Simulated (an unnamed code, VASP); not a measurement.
One calculation of InGaAs, two programs

File INCAR:

```
SYSTEM = InGaAs
  PREC = Accurate
  ENCUT = 400
  EDIFF = 1E-6
  ISMEAR = 0
  SIGMA = 0.05
  LREAL = .False.
  LASPH = .True.
  NELM = 200
  ALGO = Normal
  ISIF = 2
  LWAVE = .False.
  LCHARG = .False.
  ISPIN = 2
  MAGMOM = 0 0 1
  LORBIT = 11
  LDIPOL = .True.
  IDIPOL = 3
  DIPOL = 0.5 0.5 0.321
  GGA = PE
  IVDW = 12
  NBANDS = 26
  GGA_COMPAT = .False.
  NELMDL = -8
```

File KPOINTS:

```
regular mesh
0
Gamma
  6 6 1
  0 0 0
```

The input POSCAR:

```
InGaAs
1.0
    4.3353547912      0.0000000000      0.0000000000
   -2.1676773956      3.7545273836      0.0000000000
    0.0000000000      0.0000000000     17.6695326066
In As Ga
1 1 1
Direct
    0.3333333333      0.6666666667      0.2642702957
    0.6666666667      0.3333333333      0.2263783706
    0.6666666667      0.3333333333      0.4731043425
```

Input for the unnamed code:

```yaml
crystal:
  lattice:
    - [4.3353547912, 0.0, 0.0]
    - [-2.1676773956, 3.7545273836, 0.0]
    - [0.0, 0.0, 17.6695326066]
  atoms:
    - { symbol: In, position: [0.3333333333, 0.6666666667, 0.2642702957] }
    - { symbol: As, position: [0.6666666667, 0.3333333333, 0.2263783706] }
    - { symbol: Ga, position: [0.6666666667, 0.3333333333, 0.4731043425], spin: 1.0 }
basis:
  ecutwfc: 420
kpoints:
  mp_grid: { grid: [6, 6, 1] }
hamiltonian:
  xc: pbe
  pseudopotentials: { kind: paw, paw: { folder: soft_1 } }
  dispersion: d3bj
scf:
  occupations: { method: gaussian, width: 0.05 }
output:
  forces: true
  eigenvalues: true
  populations: true
magnetization:
  spin_polarized: true
efield:
  axis: 3
  dipole_correction: true
  ramp_width: 0.04
```

Alike in both runs: task single point; functional PBE; dispersion D3(BJ); k mesh 6 × 6 × 1; occupations gaussian, width 0.05 eV; collinear spin.

```csv
,VASP,unnamed code
version,VASP 6.6.1,unnamed code
potentials or method,"VASP PAW PBE potentials, release 64 (In_d, As, Ga_d), cutoff 400 eV","scalar-relativistic, plane waves, PAW"
valence electrons in the cell,31,41
```

```csv
,VASP,unnamed code,unnamed code less VASP
gap on the k mesh at the Fermi level (eV),none,none,-
rms of the force components (eV/Å),0.223,0.222,-0.0003
net moment per atom (μB),0.00,0.00,-0.001
```

Atom by atom the forces differ by 0.001 eV/Å (rms over components). A gap of «none» marks a metal or a gap that the smearing closes. VASP's potentials hold 31 valence electrons a cell and the unnamed code's 41, so a difference there can come from the potentials and not from the codes. The unnamed code's warnings: seeded moment not kept.

Run times:

|  | unnamed code | VASP |
| --- | --- | --- |
| wall time | 20 s | not given |
| run on | 1 thread | 1 core |
| processor | Arm Neoverse V2 | Intel Xeon 8259CL |
| launch command | `dft run input.yaml --threads 1 --pin off --max-ram 3072MiB --backend cpu --events-out ev --progress --plain --runs-dir out` | `mpirun -np 1 vasp_std > vasp.out` |

Each run was timed once on a host shared with other jobs, which can slow it. A run may also have computed things that aren't shown. The unnamed code was a development build.
